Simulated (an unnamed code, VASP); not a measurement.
# One calculation of In, two programs

The input INCAR:

```
SYSTEM = In
PREC     = Accurate       ! precision mode
ENCUT    = 520            ! plane-wave cutoff, eV
EDIFF    = 1E-8           ! SCF threshold, eV
ISMEAR   = -1             ! smearing method
SIGMA    = 0.05           ! smearing width, eV
LREAL    = .False.        ! projectors in reciprocal space
LASPH    = .True.         ! aspherical terms in the spheres
NELM     = 100            ! most SCF steps
ALGO     = Normal         ! electronic algorithm
ISIF     = 2              ! what is computed and relaxed
LWAVE    = .False.        ! write WAVECAR
LCHARG   = .False.        ! write CHGCAR
GGA      = PS             ! functional
LEFG     = .True.       
NBANDS   = 62             ! bands
```

File KPOINTS:

```
Automatic mesh
0
Gamma
  7 7 7
  0 0 0
```

File POSCAR:

```
In
1.0
   -3.2509400000      3.2509400000      4.9474000000
    3.2509400000     -3.2509400000      4.9474000000
    3.2509400000      3.2509400000     -4.9474000000
In
8
Direct
    0.0000000000      0.0000000000      0.0000000000
    0.0000000000      0.0000000000      0.5000000000
    0.0000000000      0.5000000000      0.0000000000
    0.0000000000      0.5000000000      0.5000000000
    0.5000000000      0.0000000000      0.0000000000
    0.5000000000      0.0000000000      0.5000000000
    0.5000000000      0.5000000000      0.0000000000
    0.5000000000      0.5000000000      0.5000000000
```

Input for the unnamed code:

```yaml
crystal:
  lattice:
    - [-3.25094, 3.25094, 4.9474]
    - [3.25094, -3.25094, 4.9474]
    - [3.25094, 3.25094, -4.9474]
  atoms:
    - { symbol: In, position: [0.0, 0.0, 0.0] }
    - { symbol: In, position: [0.0, 0.0, 0.5] }
    - { symbol: In, position: [0.0, 0.5, 0.0] }
    - { symbol: In, position: [0.0, 0.5, 0.5] }
    - { symbol: In, position: [0.5, 0.0, 0.0] }
    - { symbol: In, position: [0.5, 0.0, 0.5] }
    - { symbol: In, position: [0.5, 0.5, 0.0] }
    - { symbol: In, position: [0.5, 0.5, 0.5] }
kpoints:
  mp_grid: { grid: [7, 7, 7] }
scf:
  occupations: { method: fermi_dirac, width: 0.05 }
hamiltonian:
  xc: pbesol
  pseudopotentials: { kind: paw, paw: { folder: soft_1 } }
output:
  forces: true
  efg: { quadrupole_moments_barn: { In: 0.772 }, contact_densities: true }
  core_levels: { shells: { In: "3d" }, counted_from: fermi_level, add_spin: always }
```

Alike in both runs: task electric field gradients; functional PBEsol; k mesh 7 × 7 × 7; occupations fermi-dirac, width 0.05 eV; no spin polarisation.

|  | VASP | unnamed code |
| --- | --- | --- |
| version | VASP 6.6.1 | unnamed code |
| potentials or method | VASP PAW PBE potentials, release 64 (In_d) | plane-wave PAW, scalar-relativistic |
| plane-wave cutoff (eV) | 520 | 420 |
| valence electrons in the cell | 104 | 104 |

VASP gave:

```
size of Vzz on the site where it differs most (V/Å²) : 21.4
```

Q: What did the unnamed code give for the same quantities?

A: Size of Vzz on the site where it differs most (V/Å²): 21.8.

VASP's potentials were made for PBE, not for PBEsol, and the unnamed code warns of the same on its side. With one functional, cell and mesh, what is left measures potentials, basis and numerics.

Run times:

|  | unnamed code | VASP |
| --- | --- | --- |
| wall time | 26 s | not given |
| run on | 4 threads | 1 core |
| processor | Intel Xeon Platinum 8259CL (Skylake/Cascade Lake) | virtual AMD Turin |
| launch command | `dft run input.yaml --threads 4 --pin off --max-ram 14336MiB --backend cpu --events-out ev --progress --plain --runs-dir out` | `mpirun -np 1 vasp_std > vasp.out` |

Each time is that of a single run on a host shared with other jobs, which can slow it. A time includes anything else that the run computed. The unnamed code was a development build.
